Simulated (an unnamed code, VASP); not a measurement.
## Be2Cd: VASP beside the unnamed code

The input INCAR:

```
ALGO = Normal
EDIFF = 1E-7
EDIFFG = -0.04
ENCUT = 600
GGA = PE
IBRION = 2
ISIF = 3
ISMEAR = 0
LASPH = True
LCHARG = False
LREAL = False
LWAVE = False
NELM = 100
NSW = 90
PREC = Accurate
SIGMA = 0.1
```

The input KPOINTS:

```
k-points
0
Gamma
  4 4 6
```

POSCAR

```
Be2Cd
1.0
    5.0503085745      0.0000000000      0.0000000000
    0.0000000000      5.0503085745      0.0000000000
    0.0000000000      0.0000000000      3.2529088098
Be Cd
4 2
Direct
    0.3060000000      0.3060000000      0.0000000000
    0.1940000000      0.8060000000      0.5000000000
    0.6940000000      0.6940000000      0.0000000000
    0.8060000000      0.1940000000      0.5000000000
    0.0000000000      0.0000000000      0.0000000000
    0.5000000000      0.5000000000      0.5000000000
```

Input for the unnamed code:

```yaml
crystal:
  lattice:
    - [5.0503085745, 0.0, 0.0]
    - [0.0, 5.0503085745, 0.0]
    - [0.0, 0.0, 3.2529088098]
  atoms:
    - { symbol: Be, position: [0.306, 0.306, 0.0] }
    - { symbol: Be, position: [0.194, 0.806, 0.5] }
    - { symbol: Be, position: [0.694, 0.694, 0.0] }
    - { symbol: Be, position: [0.806, 0.194, 0.5] }
    - { symbol: Cd, position: [0.0, 0.0, 0.0] }
    - { symbol: Cd, position: [0.5, 0.5, 0.5] }
basis:
  ecutwfc: 420
kpoints:
  mp_grid: { grid: [4, 4, 6] }
hamiltonian:
  xc: pbe
scf:
  occupations: { method: gaussian, width: 0.1 }
  lower_state_search: "off"
output:
  forces: true
  stress: true
  eigenvalues: true
relax:
  adjacent_minimum: "off"
  f_tol: 0.04
  max_steps: 70
  cell: { stress_tol: 0.4 }
```

Alike in both runs: task relaxation of cell and atoms; functional PBE; k mesh 4 × 4 × 6; occupations gaussian, width 0.1 eV; no spin polarisation.

```csv
,VASP,unnamed code
version,VASP 6.6.1,unnamed code
potentials or method,"VASP PAW PBE potentials, release 64 (Be, Cd), cutoff 600 eV","scalar-relativistic, plane waves, PAW"
valence electrons in the cell,32,48
```

The unnamed code gave:

- gap on the k mesh at the Fermi level, each at its own relaxed structure (eV): none
- relaxed volume (Å³/atom): 17.09
- relaxed length of the cell vector where the two differ most in proportion (Å): 4.808

**Question.** Estimate VASP's values.

**Answer.** gap on the k mesh at the Fermi level, each at its own relaxed structure (eV): none; relaxed volume (Å³/atom): 17.06; relaxed length of the cell vector where the two differ most in proportion (Å): 4.803.

A gap of «none» marks a metal or a gap that the smearing closes. VASP's potentials hold 32 valence electrons a cell and the unnamed code's 48, so a difference there can come from the potentials and not from the codes.

Noted on VASP's run: the volume moved by over 15 %.

How long it took:

|  | VASP | unnamed code |
| --- | --- | --- |
| wall time | not given | 44 s |
| run on | 1 core | 1 thread |
| processor | Intel Xeon Platinum 8375C (Ice Lake) | Intel Xeon at 2.6 GHz (Ice Lake) |
| launch command | `mpirun -np 1 vasp_std > vasp.out` | `dft run input.yaml --threads 1 --pin off --max-ram 2560MiB --backend cpu --events-out ev --progress --plain --runs-dir out` |

Each time is that of a single run on a shared host, so it is rough. The unnamed code's time covers its whole relaxation, of 16 steps. The unnamed code was a development build.
